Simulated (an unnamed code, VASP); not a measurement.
# ZrSe2 in VASP and in the unnamed code

The input POSCAR:

```
ZrSe2
1.0
    3.7110028940      0.0000000000      0.0000000000
   -1.8555014470      3.2138227797      0.0000000000
    0.0000000000      0.0000000000     24.2600000000
Se Zr
2 1
Direct
    0.0000000000      0.0000000000      0.5576252776
    0.3333333333      0.6666666667      0.6905012829
    0.6666666667      0.3333333333      0.6240422872
```

The input INCAR.step1:

```
PREC     = Accurate       # precision mode
ENCUT    = 400            # plane-wave cutoff, eV
EDIFF    = 1E-5           # SCF threshold, eV
ISMEAR   = 0              # smearing method
SIGMA    = 0.04           # smearing width, eV
LREAL    = F              # projectors in reciprocal space
LASPH    = T              # aspherical terms in the spheres
NELM     = 120            # most SCF steps
ALGO     = Normal         # electronic algorithm
ISIF     = 2              # what is computed and relaxed
LWAVE    = T              # write WAVECAR
LCHARG   = F              # write CHGCAR
LDIPOL   = T            
IDIPOL   = 3            
DIPOL    = 0.5 0.5 0.624
GGA      = PE             # functional
NBANDS   = 19             # bands
GGA_COMPAT= F            
NELMDL   = -8
```

File INCAR.step2:

```
PREC     = Accurate       # precision mode
ENCUT    = 400            # plane-wave cutoff, eV
EDIFF    = 1E-6           # SCF threshold, eV
ISMEAR   = 0              # smearing method
SIGMA    = 0.04           # smearing width, eV
LREAL    = F              # projectors in reciprocal space
LASPH    = T              # aspherical terms in the spheres
NELM     = 120            # most SCF steps
ALGO     = Normal         # electronic algorithm
ISIF     = 2              # what is computed and relaxed
LWAVE    = F              # write WAVECAR
LCHARG   = F              # write CHGCAR
LDIPOL   = T            
IDIPOL   = 3            
DIPOL    = 0.5 0.5 0.624
GGA      = PE             # functional
LHFCALC  = T              # exact exchange
HFSCREEN = 0.2079         # screening, 1/A
PRECFOCK = Normal       
ISTART   = 1            
NBANDS   = 19             # bands
GGA_COMPAT= F
```

KPOINTS

```
regular mesh
0
Gamma
  6 6 1
```

Input for the unnamed code:

```yaml
crystal:
  lattice:
    - [3.711002894, 0.0, 0.0]
    - [-1.855501447, 3.2138227797, 0.0]
    - [0.0, 0.0, 24.26]
  atoms:
    - { symbol: Se, position: [0.0, 0.0, 0.5576252776] }
    - { symbol: Zr, position: [0.6666666667, 0.3333333333, 0.6240422872] }
    - { symbol: Se, position: [0.3333333333, 0.6666666667, 0.6905012829] }
basis:
  ecutwfc: 420
kpoints:
  mp_grid: { grid: [6, 6, 1] }
hamiltonian:
  xc: hse06
  pseudopotentials: { kind: paw, paw: { folder: soft_1 } }
scf:
  occupations: { method: gaussian, width: 0.04 }
  n_extra_bands: 7
  max_iter: 160
output:
  eigenvalues: true
  write_density: true
  write_potential: true
  elf: true
  volumetric_format: npy
efield:
  axis: 3
  dipole_correction: true
```

Alike in both runs: task single point; functional HSE06; k mesh 6 × 6 × 1; occupations gaussian, width 0.04 eV; no spin polarisation.

|  | VASP | unnamed code |
| --- | --- | --- |
| version | VASP 6.6.1 | unnamed code |
| potentials or method | VASP PAW PBE potentials, release 64 (Se, Zr_sv), cutoff 400 eV | scalar-relativistic, plane waves, PAW |
| valence electrons in the cell | 24 | 44 |

The unnamed code gave:

| Item | Value |
| --- | --- |
| gap on the k mesh at the Fermi level (eV) | 0.85 |
| least direct gap on the mesh (eV) | 1.80 |

Question: Estimate VASP's values.

Answer: gap on the k mesh at the Fermi level (eV): 0.87; least direct gap on the mesh (eV): 1.81.

VASP's potentials hold 24 valence electrons a cell and the unnamed code's 44, so a difference there can come from the potentials and not from the codes. The unnamed code's warnings: xc potential rough in thin density.

Cost of the runs:

|  | VASP | unnamed code |
| --- | --- | --- |
| wall time | not given | 75 s |
| run on | 1 core | 2 threads |
| processor | Intel Xeon Platinum 8488C (Sapphire Rapids) | Intel Xeon Platinum 8488C (Sapphire Rapids) |
| launch command | `mpirun -np 1 vasp_std > vasp.out` | `dft run input.yaml --threads 2 --pin off --max-ram 5120MiB --backend cpu --events-out ev --progress --plain --runs-dir out` |

Each time is that of a single run on a shared host, so it is rough. A run may also have computed things that aren't shown. The unnamed code was a development build.
